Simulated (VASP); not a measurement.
# W3Cl (Pm-3n) in VASP: single point with PBE

Aim: the single point of W3Cl with PBE.

All numbers are computed with VASP 6.6.1; they aren't measurements. Logs are shortened: lines on timing, memory, paths and dates and some standing lists are left out, and cuts for length are marked.

**1. The cell of the first run**

The structure is cubic, space group Pm-3n (No. 223). The conventional cell has a = 5.045 Å, b = 5.045 Å, c = 5.045 Å, α = 90.00°, β = 90.00°, γ = 90.00°. Within 3.3 Å of W (site symmetry -4m2) lie 10 W at 2.52 to 3.09 Å and 4 Cl at 2.82 Å. Within 3.7 Å of Cl (site symmetry m-3) lie 12 W at 2.82 Å.

**2. Single point, PBE**

INCAR reads:

```
PREC = Accurate ; ENCUT = 500
EDIFF = 1E-6 ; ISMEAR = 0
SIGMA = 0.2 ; LREAL = False
LASPH = True ; NELM = 120
ALGO = Normal ; ISIF = 2
LWAVE = False ; LCHARG = False
GGA = PE ; NBANDS = 59
GGA_COMPAT = False
```

KPOINTS reads:

```
Automatic mesh
0
Gamma
  3 3 3
```

POSCAR reads:

```
W3Cl
1.0
    5.0452390404      0.0000000000      0.0000000000
    0.0000000000      5.0452390404      0.0000000000
    0.0000000000      0.0000000000      5.0452390404
W Cl
6 2
Direct
    0.0000000000      0.5000000000      0.7500000000
    0.0000000000      0.5000000000      0.2500000000
    0.5000000000      0.2500000000      0.0000000000
    0.5000000000      0.7500000000      0.0000000000
    0.2500000000      0.0000000000      0.5000000000
    0.7500000000      0.0000000000      0.5000000000
    0.5000000000      0.5000000000      0.5000000000
    0.0000000000      0.0000000000      0.0000000000
```

Potentials or basis: VASP PAW PBE potentials, release 64 (W_sv, Cl).

Run with:

```console
$ cat potpaw_PBE.64/W_sv/POTCAR potpaw_PBE.64/Cl/POTCAR > POTCAR
$ mpirun -np 1 vasp_std > vasp.out
```

OUTCAR:

```text
PREC = Accurate
   ENCUT = 500
   EDIFF = 1E-6
   ISMEAR = 0
   LREAL = False
   LASPH = True
   NELM = 120
   ISIF = 2
   GGA = PE

 ion  position               nearest neighbor table
   1  0.000  0.500  0.750-   2 2.52   2 2.52   8 2.82   7 2.82   8 2.82   7 2.82   4 3.09   5 3.09
                             5 3.09   6 3.09   6 3.09   3 3.09   4 3.09   3 3.09
   2  0.000  0.500  0.250-   1 2.52   1 2.52   8 2.82   7 2.82   8 2.82   7 2.82   4 3.09   5 3.09
                             5 3.09   6 3.09   6 3.09   3 3.09   4 3.09   3 3.09
   3  0.500  0.250  0.000-   4 2.52   4 2.52   8 2.82   7 2.82   7 2.82   8 2.82   1 3.09   5 3.09
                             6 3.09   5 3.09   6 3.09   1 3.09   2 3.09   2 3.09
   4  0.500  0.750  0.000-   3 2.52   3 2.52   8 2.82   7 2.82   7 2.82   8 2.82   1 3.09   5 3.09
                             6 3.09   5 3.09   6 3.09   1 3.09   2 3.09   2 3.09
   5  0.250  0.000  0.500-   6 2.52   6 2.52   8 2.82   8 2.82   7 2.82   7 2.82   3 3.09   3 3.09
                             4 3.09   4 3.09   1 3.09   2 3.09   1 3.09   2 3.09
   6  0.750  0.000  0.500-   5 2.52   5 2.52   8 2.82   8 2.82   7 2.82   7 2.82   3 3.09   3 3.09
                             4 3.09   4 3.09   1 3.09   2 3.09   1 3.09   2 3.09
   7  0.500  0.500  0.500-   1 2.82   2 2.82   3 2.82   4 2.82   5 2.82   6 2.82   3 2.82   4 2.82
                             5 2.82   6 2.82   1 2.82   2 2.82
   8  0.000  0.000  0.000-   1 2.82   2 2.82   3 2.82   4 2.82   5 2.82   6 2.82   5 2.82   6 2.82
                             1 2.82   2 2.82   3 2.82   4 2.82

  LATTYP: Found a simple cubic cell.
 ALAT       =     5.0452390404

  Lattice vectors:

 A1 = (   5.0452390404,   0.0000000000,   0.0000000000)
 A2 = (   0.0000000000,   5.0452390404,   0.0000000000)
 A3 = (   0.0000000000,   0.0000000000,   5.0452390404)

Analysis of symmetry for initial positions (statically):
=====================================================================
 Subroutine PRICEL returns:
 Original cell was already a primitive cell.

 Routine SETGRP: Setting up the symmetry group for a
 simple cubic supercell.

 Subroutine GETGRP returns: Found 48 space group operations
 (whereof 24 operations were pure point group operations)
 out of a pool of 48 trial point group operations.

The static configuration has the point symmetry T_h .
 The point group associated with its full space group is O_h .

Analysis of symmetry for dynamics (positions and initial velocities):
=====================================================================
 Subroutine PRICEL returns:
 Original cell was already a primitive cell.

 Routine SETGRP: Setting up the symmetry group for a
 simple cubic supercell.

 Subroutine GETGRP returns: Found 48 space group operations
 (whereof 24 operations were pure point group operations)
 out of a pool of 48 trial point group operations.

The dynamic configuration has the point symmetry T_h .
 The point group associated with its full space group is O_h .

 Subroutine INISYM returns: Found 48 space group operations
 (whereof 24 operations are pure point group operations),
 and found     1 'primitive' translations

----------------------------------------------------------------------------------------

                                     Primitive cell

  volume of cell :     128.4237

  direct lattice vectors                    reciprocal lattice vectors
     5.045239040  0.000000000  0.000000000     0.198206664  0.000000000  0.000000000
     0.000000000  5.045239040  0.000000000     0.000000000  0.198206664  0.000000000
     0.000000000  0.000000000  5.045239040     0.000000000  0.000000000  0.198206664

  length of vectors
     5.045239040  5.045239040  5.045239040     0.198206664  0.198206664  0.198206664

  position of ions in fractional coordinates (direct lattice)
     0.000000000  0.500000000  0.750000000
     0.000000000  0.500000000  0.250000000
     0.500000000  0.250000000  0.000000000
     0.500000000  0.750000000  0.000000000
     0.250000000  0.000000000  0.500000000
     0.750000000  0.000000000  0.500000000
     0.500000000  0.500000000  0.500000000
     0.000000000  0.000000000  0.000000000

  ion indices of the primitive-cell ions
   primitive index   ion index
                 1           1
                 2           2
                 3           3
                 4           4
                 5           5
                 6           6
                 7           7
                 8           8

----------------------------------------------------------------------------------------

 KPOINTS: Automatic mesh

Automatic generation of k-mesh.
 Grid dimensions read from file:
 generate k-points for:    3    3    3

 Generating k-lattice:

  Cartesian coordinates                     Fractional coordinates (reciprocal lattice)
     0.066068888  0.000000000  0.000000000     0.333333333  0.000000000  0.000000000
     0.000000000  0.066068888  0.000000000     0.000000000  0.333333333  0.000000000
     0.000000000  0.000000000  0.066068888     0.000000000  0.000000000  0.333333333

  Length of vectors
     0.066068888  0.066068888  0.066068888

  Shift w.r.t. Gamma in fractional coordinates (k-lattice)
     0.000000000  0.000000000  0.000000000

 Subroutine IBZKPT returns following result:
 ===========================================

 Found      4 irreducible k-points:

 Following reciprocal coordinates:
            Coordinates               Weight
  0.000000  0.000000  0.000000      1.000000
  0.333333  0.000000  0.000000      6.000000
  0.333333  0.333333  0.000000     12.000000
  0.333333  0.333333  0.333333      8.000000
   k-points           NKPTS =      4   k-points in BZ     NKDIM =      4   number of bands    NBANDS=     59
   number of dos      NEDOS =    301   number of ions     NIONS =      8
   total plane-waves  NPLWV =  64000
   dimension x,y,z NGX =    40 NGY =   40 NGZ =   40
   dimension x,y,z NGXF=    80 NGYF=   80 NGZF=   80
   ions per type =               6   2
   NGX,Y,Z   is equivalent  to a cutoff of  13.18, 13.18, 13.18 a.u.
   NGXF,Y,Z  is equivalent  to a cutoff of  26.36, 26.36, 26.36 a.u.
 SYSTEM =  unknown system
   PREC   = accura    normal or accurate (medium, high low for compatibility)
   ISTART =      0    job   : 0-new  1-cont  2-samecut
   ICHARG =      2    charge: 1-file 2-atom 10-const
   ISPIN  =      1    spin polarized calculation?
   LNONCOLLINEAR =      F non collinear calculations
   LSORBIT =      F    spin-orbit coupling
   LASPH  =      T    aspherical Exc in radial PAW
   ENCUT  =  500.0 eV  36.75 Ry    6.06 a.u.   9.20  9.20  9.20*2*pi/ulx,y,z
   NELM   =    120;   NELMIN=  2; NELMDL= -5     # of ELM steps
   EDIFF  = 0.1E-05   stopping-criterion for ELM
   LREAL  =      F    real-space projection
   EDIFFG = 0.1E-04   stopping-criterion for IOM
   NSW    =      0    number of steps for IOM
   IBRION =     -1    ionic relax: 0-MD 1-quasi-New 2-CG
   NFREE  =      0    steps in history (QN), initial steepest desc. (CG)
   ISIF   =      2    stress and relaxation
   ISYM   =      2    0-nonsym 1-usesym 2-fastsym
   POTIM  = 0.5000    time-step for ionic-motion
   TEBEG  =    0.0;   TEEND  =   0.0 temperature during run
   PSTRESS=    0.0 pullay stress
   NELECT =      98.0000    total number of electrons
   NUPDOWN=      -1.0000    fix difference up-down
   EMIN   =  10.00;   EMAX   =-10.00  energy-range for DOS
   EFERMI =   0.00;   METHOD = LEGACY
   ISMEAR =     0;   SIGMA  =   0.20  broadening in eV -4-tet -1-fermi 0-gaus
   EFERMI_NEDOS =   21; number of points for ismear=-14 and -15
   IALGO  =     38    algorithm
   IMIX   =      4    mixing-type and parameters
     AMIX     =   0.40;   BMIX     =  1.00
     AMIX_MAG =   1.60;   BMIX_MAG =  1.00
  volume/ion in A,a.u.               =      16.05       108.33
  Fermi-wavevector in a.u.,A,eV,Ry     =   1.496012  2.827053 30.450549  2.238052
  Thomas-Fermi vector in A             =   2.608083
   LORBIT       =      0    0 simple, 1 ext, 2 COOP (PROOUT), +10 PAW based schemes
   GGA     = PE    functional components
   LHFCALC =     F    Hartree Fock is set to
   AEXX    =    0.0000 exact exchange contribution
   IVDW    =     0    specifies the selected vdW correction
   LEPSILON=     F    determine dielectric tensor
   LRPA    =     F    only Hartree local field effects (RPA)
 non-spin polarized calculation
 Gauss-broadening in eV      SIGMA  =   0.20
  energy-cutoff  :      500.00
  volume of cell :      128.42
 maximum number of plane-waves:      3289
 NGX is ok and might be reduce to    40

 number of electron      97.9999975 magnetization

 Free energy of the ion-electron system (eV)
  ---------------------------------------------------
  ext. energy  EPLUGINS =         0.00000000
  ---------------------------------------------------
  free energy    TOTEN  =       -71.38858546 eV

  energy without entropy =      -71.24109706  energy(sigma->0) =      -71.31484126

 E-fermi :  11.0662     XC(G=0): -12.9692

 val. band max:       11.0518578796   @ k =   0.3333   0.3333   0.0000
 cond. band min:      11.1009173452   @ k =   0.3333   0.3333   0.3333
 fundamental gap:      0.0490594656
 Fermi energy:        11.0661957418

 k-point     1 :       0.0000    0.0000    0.0000
  band No.  band energies     occupation
      1     -63.4951      2.00000
      2     -63.4590      2.00000
      3     -63.4590      2.00000
      4     -63.3136      2.00000
      5     -63.3136      2.00000
      6     -63.3136      2.00000
[... 51 lines left out ...]
     58      13.5430      0.00000
     59      13.5441      0.00000

 k-point     2 :       0.3333    0.0000    0.0000
  band No.  band energies     occupation
      1     -63.4815      2.00000
      2     -63.4657      2.00000
      3     -63.4276      2.00000
      4     -63.3526      2.00000
      5     -63.3136      2.00000
      6     -63.3136      2.00000
[... 51 lines left out ...]
     58      13.1255      0.00000
     59      13.3005      0.00000

 k-point     3 :       0.3333    0.3333    0.0000
  band No.  band energies     occupation
      1     -63.4729      2.00000
      2     -63.4398      2.00000
      3     -63.4233      2.00000
      4     -63.3558      2.00000
      5     -63.3499      2.00000
      6     -63.3136      2.00000
[... 51 lines left out ...]
     58      13.1101      0.00000
     59      13.2468      0.00000

 k-point     4 :       0.3333    0.3333    0.3333
  band No.  band energies     occupation
      1     -63.4411      2.00000
      2     -63.4277      2.00000
      3     -63.4277      2.00000
      4     -63.3545      2.00000
      5     -63.3545      2.00000
      6     -63.3502      2.00000
[... 51 lines left out ...]
     58      13.0934      0.00000
     59      13.0999      0.00000

------------------------ aborting loop because EDIFF is reached ----------------------------------------

  FORCE on cell =-STRESS in cart. coord.  units (eV):
  Direction    XX          YY          ZZ          XY          YZ          ZX
  --------------------------------------------------------------------------------------
  -------------------------------------------------------------------------------------
  Total        0.4449911      0.4449911      0.4449911     -0.0000000      0.0000000     -0.0000000
  in kB        5.5515809      5.5515809      5.5515809     -0.0000000      0.0000000     -0.0000000
  external PRESSURE =       5.5515809 kB  Pullay stress =       0.0000000 kB

 VOLUME and BASIS-vectors are now :
 -----------------------------------------------------------------------------
  energy-cutoff  :      500.00
  volume of cell :      128.42
      direct lattice vectors                 reciprocal lattice vectors
     5.045239040  0.000000000  0.000000000     0.198206664  0.000000000  0.000000000
     0.000000000  5.045239040  0.000000000     0.000000000  0.198206664  0.000000000
     0.000000000  0.000000000  5.045239040     0.000000000  0.000000000  0.198206664

 POSITION                                       TOTAL-FORCE (eV/Angst)
 -----------------------------------------------------------------------------------
      0.00000      2.52262      3.78393        -0.000000     -0.000000     -0.000000
      0.00000      2.52262      1.26131         0.000000     -0.000000      0.000000
      2.52262      1.26131      0.00000        -0.000000     -0.000000      0.000000
      2.52262      3.78393      0.00000         0.000000      0.000000     -0.000000
      1.26131      0.00000      2.52262         0.000000     -0.000000     -0.000000
      3.78393      0.00000      2.52262        -0.000000      0.000000      0.000000
      2.52262      2.52262      2.52262        -0.000000     -0.000000      0.000000
      0.00000      0.00000      0.00000        -0.000000     -0.000000      0.000000
 -----------------------------------------------------------------------------------
    total drift:                               -0.000000     -0.000000      0.000000

  FREE ENERGIE OF THE ION-ELECTRON SYSTEM (eV)
  ---------------------------------------------------
  free  energy   TOTEN  =       -71.3885854635 eV

  energy  without entropy=      -71.2410970573  energy(sigma->0) =      -71.31484126
```

It took 54 s on 1 thread of Intel Xeon (Emerald Rapids), shared host; peak memory 0.24 GiB.

Results:

```
Free energy            : -71.3886 eV
Pressure               : 0.6 GPa
Band gap on the k mesh : zero (bands 49 and 50 overlap by 0.40 eV)
```

Levels at points of the mesh, in eV from the Fermi level:
| k point | band 45 | band 46 | band 47 | band 48 | band 49 | band 50 | band 51 | band 52 |
| --- | --- | --- | --- | --- | --- | --- | --- | --- |
| (0.00, 0.00, 0.00) | -1.85 | -0.28 | 0.28 | 0.28 | 0.28 | 1.35 | 1.35 | 1.35 |

Caveat: the k points lie up to 0.42 Å⁻¹ apart; spin-orbit coupling is left out, which moves the levels of the heavy elements.

The gap in the log of VASP goes by the Fermi energy; the results here count the filled bands.